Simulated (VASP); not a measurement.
# ZnHg3 (Pm-3m) in VASP: further runs

The runs below take ZnHg3 through single point, with LDA.

All numbers are computed with VASP 6.6.1; they aren't measurements. Logs are shortened: lines on timing, memory, paths and dates and some standing lists are left out, and cuts for length are marked.

## (1) The cell of the first run

It takes space group Pm-3m (No. 221, cubic). Conventional cell: a = 4.563 Å, b = 4.563 Å, c = 4.563 Å, α = 90.00°, β = 90.00°, γ = 90.00°. Zn (site symmetry m-3m) has 12 Hg at 3.23 Å within 4.2 Å. Hg (site symmetry 4/mmm) has 4 Zn at 3.23 Å and 8 Hg at 3.23 Å within 4.2 Å.

## (2) Single point, LDA

The input, INCAR:

```
  PREC = Accurate
  ENCUT = 500
  EDIFF = 1E-6
  ISMEAR = 1
  SIGMA = 0.02
  LREAL = F
  LASPH = T
  NELM = 120
  ALGO = Normal
  ISIF = 2
  LWAVE = F
  LCHARG = F
  GGA = CA
  NBANDS = 32
  GGA_COMPAT = F
```

The input, KPOINTS:

```
regular mesh
0
Gamma
  5 5 5
```

The input, POSCAR:

```
ZnHg3
1.0
    4.5632310000      0.0000000000      0.0000000000
    0.0000000000      4.5632310000      0.0000000000
    0.0000000000      0.0000000000      4.5632310000
Zn Hg
1 3
Direct
    0.5000000000      0.5000000000      0.5000000000
    0.5000000000      0.0000000000      0.0000000000
    0.0000000000      0.5000000000      0.0000000000
    0.0000000000      0.0000000000      0.5000000000
```

Potentials or basis: VASP PAW LDA potentials, release 64 (Zn, Hg).

The run is started by

```console
$ cat potpaw_LDA.64/Zn/POTCAR potpaw_LDA.64/Hg/POTCAR > POTCAR
$ mpirun -np 1 vasp_std > vasp.out
```

OUTCAR:

```text
PREC = Accurate
   ENCUT = 500
   EDIFF = 1E-6
   ISMEAR = 1
   LREAL = F
   LASPH = T
   NELM = 120
   ISIF = 2
   GGA = CA

 ion  position               nearest neighbor table
   1  0.500  0.500  0.500-   2 3.23   3 3.23   4 3.23   2 3.23   3 3.23   2 3.23   4 3.23   2 3.23
                             3 3.23   4 3.23   3 3.23   4 3.23
   2  0.500  0.000  0.000-   1 3.23   3 3.23   4 3.23   1 3.23   4 3.23   1 3.23   3 3.23   1 3.23
                             3 3.23   4 3.23   4 3.23   3 3.23
   3  0.000  0.500  0.000-   1 3.23   2 3.23   4 3.23   1 3.23   4 3.23   2 3.23   4 3.23   4 3.23
                             1 3.23   2 3.23   1 3.23   2 3.23
   4  0.000  0.000  0.500-   1 3.23   2 3.23   3 3.23   2 3.23   3 3.23   1 3.23   3 3.23   3 3.23
                             1 3.23   2 3.23   2 3.23   1 3.23

  LATTYP: Found a simple cubic cell.
 ALAT       =     4.5632310000

  Lattice vectors:

 A1 = (   4.5632310000,   0.0000000000,   0.0000000000)
 A2 = (   0.0000000000,   4.5632310000,   0.0000000000)
 A3 = (   0.0000000000,   0.0000000000,   4.5632310000)

Analysis of symmetry for initial positions (statically):
=====================================================================
 Subroutine PRICEL returns:
 Original cell was already a primitive cell.

 Routine SETGRP: Setting up the symmetry group for a
 simple cubic supercell.

 Subroutine GETGRP returns: Found 48 space group operations
 (whereof 48 operations were pure point group operations)
 out of a pool of 48 trial point group operations.

The static configuration has the point symmetry O_h .

Analysis of symmetry for dynamics (positions and initial velocities):
=====================================================================
 Subroutine PRICEL returns:
 Original cell was already a primitive cell.

 Routine SETGRP: Setting up the symmetry group for a
 simple cubic supercell.

 Subroutine GETGRP returns: Found 48 space group operations
 (whereof 48 operations were pure point group operations)
 out of a pool of 48 trial point group operations.

The dynamic configuration has the point symmetry O_h .

 Subroutine INISYM returns: Found 48 space group operations
 (whereof 48 operations are pure point group operations),
 and found     1 'primitive' translations

----------------------------------------------------------------------------------------

                                     Primitive cell

  volume of cell :      95.0205

  direct lattice vectors                    reciprocal lattice vectors
     4.563231000  0.000000000  0.000000000     0.219142971  0.000000000  0.000000000
     0.000000000  4.563231000  0.000000000     0.000000000  0.219142971  0.000000000
     0.000000000  0.000000000  4.563231000     0.000000000  0.000000000  0.219142971

  length of vectors
     4.563231000  4.563231000  4.563231000     0.219142971  0.219142971  0.219142971

  position of ions in fractional coordinates (direct lattice)
     0.500000000  0.500000000  0.500000000
     0.500000000  0.000000000  0.000000000
     0.000000000  0.500000000  0.000000000
     0.000000000  0.000000000  0.500000000

  ion indices of the primitive-cell ions
   primitive index   ion index
                 1           1
                 2           2
                 3           3
                 4           4

----------------------------------------------------------------------------------------

 KPOINTS: regular mesh

Automatic generation of k-mesh.
 Grid dimensions read from file:
 generate k-points for:    5    5    5

 Generating k-lattice:

  Cartesian coordinates                     Fractional coordinates (reciprocal lattice)
     0.043828594  0.000000000  0.000000000     0.200000000  0.000000000  0.000000000
     0.000000000  0.043828594  0.000000000     0.000000000  0.200000000  0.000000000
     0.000000000  0.000000000  0.043828594     0.000000000  0.000000000  0.200000000

  Length of vectors
     0.043828594  0.043828594  0.043828594

  Shift w.r.t. Gamma in fractional coordinates (k-lattice)
     0.000000000  0.000000000  0.000000000

 Subroutine IBZKPT returns following result:
 ===========================================

 Found     10 irreducible k-points:

 Following reciprocal coordinates:
            Coordinates               Weight
  0.000000  0.000000  0.000000      1.000000
  0.200000  0.000000  0.000000      6.000000
  0.400000  0.000000  0.000000      6.000000
  0.200000  0.200000  0.000000     12.000000
  0.400000  0.200000  0.000000     24.000000
  0.400000  0.400000  0.000000     12.000000
  0.200000  0.200000  0.200000      8.000000
  0.400000  0.200000  0.200000     24.000000
  0.400000  0.400000  0.200000     24.000000
  0.400000  0.400000  0.400000      8.000000
   k-points           NKPTS =     10   k-points in BZ     NKDIM =     10   number of bands    NBANDS=     32
   number of dos      NEDOS =    301   number of ions     NIONS =      4
   total plane-waves  NPLWV =  46656
   dimension x,y,z NGX =    36 NGY =   36 NGZ =   36
   dimension x,y,z NGXF=    72 NGYF=   72 NGZF=   72
   ions per type =               1   3
   NGX,Y,Z   is equivalent  to a cutoff of  13.12, 13.12, 13.12 a.u.
   NGXF,Y,Z  is equivalent  to a cutoff of  26.23, 26.23, 26.23 a.u.
 SYSTEM =  unknown system
   PREC   = accura    normal or accurate (medium, high low for compatibility)
   ISTART =      0    job   : 0-new  1-cont  2-samecut
   ICHARG =      2    charge: 1-file 2-atom 10-const
   ISPIN  =      1    spin polarized calculation?
   LNONCOLLINEAR =      F non collinear calculations
   LSORBIT =      F    spin-orbit coupling
   LASPH  =      T    aspherical Exc in radial PAW
   ENCUT  =  500.0 eV  36.75 Ry    6.06 a.u.   8.32  8.32  8.32*2*pi/ulx,y,z
   NELM   =    120;   NELMIN=  2; NELMDL= -5     # of ELM steps
   EDIFF  = 0.1E-05   stopping-criterion for ELM
   LREAL  =      F    real-space projection
[... 7 lines left out ...]
   TEBEG  =    0.0;   TEEND  =   0.0 temperature during run
   PSTRESS=    0.0 pullay stress
   NELECT =      48.0000    total number of electrons
   NUPDOWN=      -1.0000    fix difference up-down
   EMIN   =  10.00;   EMAX   =-10.00  energy-range for DOS
   EFERMI =   0.00;   METHOD = LEGACY
   ISMEAR =     1;   SIGMA  =   0.02  broadening in eV -4-tet -1-fermi 0-gaus
   EFERMI_NEDOS =   21; number of points for ismear=-14 and -15
   IALGO  =     38    algorithm
   IMIX   =      4    mixing-type and parameters
     AMIX     =   0.40;   BMIX     =  1.00
     AMIX_MAG =   1.60;   BMIX_MAG =  1.00
  volume/ion in A,a.u.               =      23.76       160.31
  Fermi-wavevector in a.u.,A,eV,Ry     =   1.303815  2.463854 23.129016  1.699935
  Thomas-Fermi vector in A             =   2.434793
   LORBIT       =      0    0 simple, 1 ext, 2 COOP (PROOUT), +10 PAW based schemes
   GGA     = CA    functional components
   LHFCALC =     F    Hartree Fock is set to
   AEXX    =    0.0000 exact exchange contribution
   IVDW    =     0    specifies the selected vdW correction
   LEPSILON=     F    determine dielectric tensor
   LRPA    =     F    only Hartree local field effects (RPA)
 non-spin polarized calculation
 Methfessel and Paxton  Order N= 1 SIGMA  =   0.02
  energy-cutoff  :      500.00
  volume of cell :       95.02
 maximum number of plane-waves:      2469
 NGX is ok and might be reduce to    36

 number of electron      48.0000029 magnetization

 Free energy of the ion-electron system (eV)
  ---------------------------------------------------
  ext. energy  EPLUGINS =         0.00000000
  ---------------------------------------------------
  free energy    TOTEN  =        -3.97265323 eV

  energy without entropy =       -3.97216144  energy(sigma->0) =       -3.97248930

 E-fermi :   2.1809     XC(G=0): -10.8051

 val. band max:        2.1681266791   @ k =   0.2000   0.0000   0.0000
 cond. band min:       2.1840806417   @ k =   0.2000   0.2000   0.0000
 fundamental gap:      0.0159539625
 Fermi energy:         2.1809393715

 k-point     1 :       0.0000    0.0000    0.0000
  band No.  band energies     occupation
      1      -6.7611      2.00000
      2      -5.8478      2.00000
      3      -5.7072      2.00000
      4      -5.7072      2.00000
      5      -5.7072      2.00000
      6      -5.6161      2.00000
[... 24 lines left out ...]
     31       9.0562      0.00000
     32       9.0562      0.00000

 k-point     2 :       0.2000    0.0000    0.0000
  band No.  band energies     occupation
      1      -6.4420      2.00000
      2      -5.7164      2.00000
      3      -5.6503      2.00000
      4      -5.5920      2.00000
      5      -5.5920      2.00000
      6      -5.5461      2.00000
[... 24 lines left out ...]
     31       7.7455      0.00000
     32       9.1797      0.00000

 k-point     3 :       0.4000    0.0000    0.0000
  band No.  band energies     occupation
      1      -5.7217      2.00000
      2      -5.5169      2.00000
      3      -5.4342      2.00000
      4      -5.3359      2.00000
      5      -5.2702      2.00000
      6      -5.2697      2.00000
[... 24 lines left out ...]
     31       9.3998      0.00000
     32      10.4816      0.00000

 k-point     4 :       0.2000    0.2000    0.0000
  band No.  band energies     occupation
      1      -6.1584      2.00000
      2      -5.6110      2.00000
      3      -5.5662      2.00000
      4      -5.5221      2.00000
      5      -5.5169      2.00000
      6      -5.4485      2.00000
[... 24 lines left out ...]
     31       8.1577      0.00000
     32       8.5311      0.00000

 k-point     5 :       0.4000    0.2000    0.0000
  band No.  band energies     occupation
      1      -5.5552      2.00000
      2      -5.4274      2.00000
      3      -5.3708      2.00000
      4      -5.2689      2.00000
      5      -5.2398      2.00000
      6      -5.2386      2.00000
[... 24 lines left out ...]
     31       9.1397      0.00000
     32       9.1536      0.00000

 k-point     6 :       0.4000    0.4000    0.0000
  band No.  band energies     occupation
      1      -5.4044      2.00000
      2      -5.2223      2.00000
      3      -5.1922      2.00000
      4      -5.1851      2.00000
      5      -5.1589      2.00000
      6      -5.1449      2.00000
[... 24 lines left out ...]
     31       7.7252      0.00000
     32       8.9808      0.00000

 k-point     7 :       0.2000    0.2000    0.2000
  band No.  band energies     occupation
      1      -5.9808      2.00000
      2      -5.5500      2.00000
      3      -5.5147      2.00000
      4      -5.5147      2.00000
      5      -5.3864      2.00000
      6      -5.2757      2.00000
[... 24 lines left out ...]
     31       9.7292      0.00000
     32       9.7292      0.00000

 k-point     8 :       0.4000    0.2000    0.2000
  band No.  band energies     occupation
      1      -5.6632      2.00000
      2      -5.4164      2.00000
      3      -5.3925      2.00000
      4      -5.3465      2.00000
      5      -5.1770      2.00000
      6      -5.1304      2.00000
[... 24 lines left out ...]
     31       9.4390      0.00000
     32       9.4940      0.00000

 k-point     9 :       0.4000    0.4000    0.2000
  band No.  band energies     occupation
      1      -5.6227      2.00000
      2      -5.4729      2.00000
      3      -5.4671      2.00000
      4      -5.4247      2.00000
      5      -5.1061      2.00000
      6      -5.1018      2.00000
[... 24 lines left out ...]
     31       9.9140      0.00000
     32      11.2272      0.00000

 k-point    10 :       0.4000    0.4000    0.4000
  band No.  band energies     occupation
      1      -5.7645      2.00000
      2      -5.6947      2.00000
      3      -5.6615      2.00000
      4      -5.6615      2.00000
      5      -5.0756      2.00000
      6      -5.0723      2.00000
[... 24 lines left out ...]
     31      11.9771      0.00000
     32      12.8608      0.00000

------------------------ aborting loop because EDIFF is reached ----------------------------------------

  FORCE on cell =-STRESS in cart. coord.  units (eV):
  Direction    XX          YY          ZZ          XY          YZ          ZX
  --------------------------------------------------------------------------------------
  -------------------------------------------------------------------------------------
  Total       -3.0667199     -3.0667199     -3.0667199      0.0000000      0.0000000     -0.0000000
  in kB      -51.7091417    -51.7091417    -51.7091417      0.0000000      0.0000000     -0.0000000
  external PRESSURE =     -51.7091417 kB  Pullay stress =       0.0000000 kB

 VOLUME and BASIS-vectors are now :
 -----------------------------------------------------------------------------
  energy-cutoff  :      500.00
  volume of cell :       95.02
      direct lattice vectors                 reciprocal lattice vectors
     4.563231000  0.000000000  0.000000000     0.219142971  0.000000000  0.000000000
     0.000000000  4.563231000  0.000000000     0.000000000  0.219142971  0.000000000
     0.000000000  0.000000000  4.563231000     0.000000000  0.000000000  0.219142971

 POSITION                                       TOTAL-FORCE (eV/Angst)
 -----------------------------------------------------------------------------------
      2.28162      2.28162      2.28162         0.000000      0.000000      0.000000
      2.28162      0.00000      0.00000         0.000000      0.000000      0.000000
      0.00000      2.28162      0.00000         0.000000      0.000000      0.000000
      0.00000      0.00000      2.28162         0.000000      0.000000      0.000000
 -----------------------------------------------------------------------------------
    total drift:                                0.000000      0.000000      0.000000

  FREE ENERGIE OF THE ION-ELECTRON SYSTEM (eV)
  ---------------------------------------------------
  free  energy   TOTEN  =        -3.9726532266 eV

  energy  without entropy=       -3.9721614370  energy(sigma->0) =       -3.97248930
```

Wall time 23 s (1 thread of Intel Xeon (Emerald Rapids), shared host); peak memory 0.18 GiB.

What came out:

* Free energy: -3.9727 eV
* Pressure: -5.2 GPa
* Band gap on the k mesh: zero (bands 24 and 25 overlap by 1.02 eV)

Caveat: the cell stands under tension; spin-orbit coupling is left out, which moves the levels of the heavy elements.

## (3) Single point, LDA

This run uses another cell than the first one, of 20.90 Å³/atom.

The input, INCAR:

```
PREC = Accurate ; ENCUT = 500
EDIFF = 1E-6 ; ISMEAR = 1
SIGMA = 0.02 ; LREAL = F
LASPH = T ; NELM = 120
ALGO = Normal ; ISIF = 2
LWAVE = F ; LCHARG = F
NBANDS = 32 ; GGA_COMPAT = F
```

The input, KPOINTS:

```
Automatic mesh
0
Gamma
  5 5 5
```

The input, POSCAR:

```
ZnHg3
1.0
    4.3728711252      0.0000000000      0.0000000000
    0.0000000000      4.3728711252      0.0000000000
    0.0000000000      0.0000000000      4.3728711252
Zn Hg
1 3
Direct
    0.5000000000      0.5000000000      0.5000000000
    0.5000000000      0.0000000000      0.0000000000
    0.0000000000      0.5000000000      0.0000000000
    0.0000000000      0.0000000000      0.5000000000
```

Potentials or basis: VASP PAW LDA potentials, release 64 (Zn, Hg).

The run is started by

```console
$ cat potpaw_LDA.64/Zn/POTCAR potpaw_LDA.64/Hg/POTCAR > POTCAR
$ mpirun -np 1 vasp_std > vasp.out
```

Wall time 18 s (1 thread of Intel Xeon 8481C, shared host); peak memory 0.16 GiB.

It converged, with:

```
Free energy            : -4.3119 eV
Pressure               : -2.6 GPa
Band gap on the k mesh : zero (bands 24 and 25 overlap by 1.54 eV)
```

Levels at points of the mesh, in eV from the Fermi level:
```tsv
k point	band 22	band 23	band 24	band 25	band 26	band 27
(0.00, 0.00, 0.00)	-0.70	-0.70	-0.70	0.60	0.60	1.13
```

Caveat: spin-orbit coupling is left out, which moves the levels of the heavy elements.

## (4) Single point, LDA

This run uses another cell than the first one, of 21.85 Å³/atom.

The input, INCAR:

```
ALGO = Normal
EDIFF = 1E-6
ENCUT = 500
GGA = CA
GGA_COMPAT = False
ISIF = 2
ISMEAR = 1
LASPH = True
LCHARG = False
LREAL = False
LWAVE = False
NBANDS = 32
NELM = 120
PREC = Accurate
SIGMA = 0.02
```

The input, KPOINTS:

```
k-points
0
Gamma
  5 5 5
```

The input, POSCAR:

```
ZnHg3
1.0
    4.4381474821      0.0000000000      0.0000000000
    0.0000000000      4.4381474821      0.0000000000
    0.0000000000      0.0000000000      4.4381474821
Zn Hg
1 3
Direct
    0.5000000000      0.5000000000      0.5000000000
    0.5000000000      0.0000000000      0.0000000000
    0.0000000000      0.5000000000      0.0000000000
    0.0000000000      0.0000000000      0.5000000000
```

The run is started by

```console
$ cat potpaw_LDA.64/Zn/POTCAR potpaw_LDA.64/Hg/POTCAR > POTCAR
$ mpirun -np 1 vasp_std > vasp.out
```

Wall time 18 s (1 thread of Intel Xeon 8481C, shared host); peak memory 0.16 GiB.

Results (log left out):

```yaml
Free_energy: -4.2277 eV
Pressure: -4.6 GPa
Band_gap_on_the_k_mesh: zero (bands 24 and 25 overlap by 1.38 eV)
```

Levels at points of the mesh, in eV from the Fermi level:
```tsv
k point	band 20	band 21	band 22	band 23	band 24	band 25	band 26	band 27	band 28	band 29
(0.00, 0.00, 0.00)	-5.97	-5.97	-0.69	-0.69	-0.69	0.27	0.27	0.80	6.32	6.32
```

Caveat: the cell stands under tension; spin-orbit coupling is left out, which moves the levels of the heavy elements.

## (5) The runs side by side

| cell | gap on the mesh (eV) | pressure (GPa) |
| --- | --- | --- |
| a = 4.563 Å, 4 atoms | none | -5.2 |
| a = 4.373 Å, 4 atoms | none | -2.6 |
| a = 4.438 Å, 4 atoms | none | -4.6 |

Alike in all rows: task single point; level LDA; potentials or basis VASP PAW LDA potentials, release 64 (Zn, Hg); no spin polarisation; k mesh 5 × 5 × 5; cutoff (eV) 500; smearing methfessel-paxton 0.02 eV.

Caveats: spin-orbit coupling is left out, which moves the levels of the heavy elements; the cell stands under tension (at least some runs).

Total energies depend on the potentials used, so only differences within one code and one set of settings carry meaning.

The gap in the log of VASP goes by the Fermi energy; the results here count the filled bands.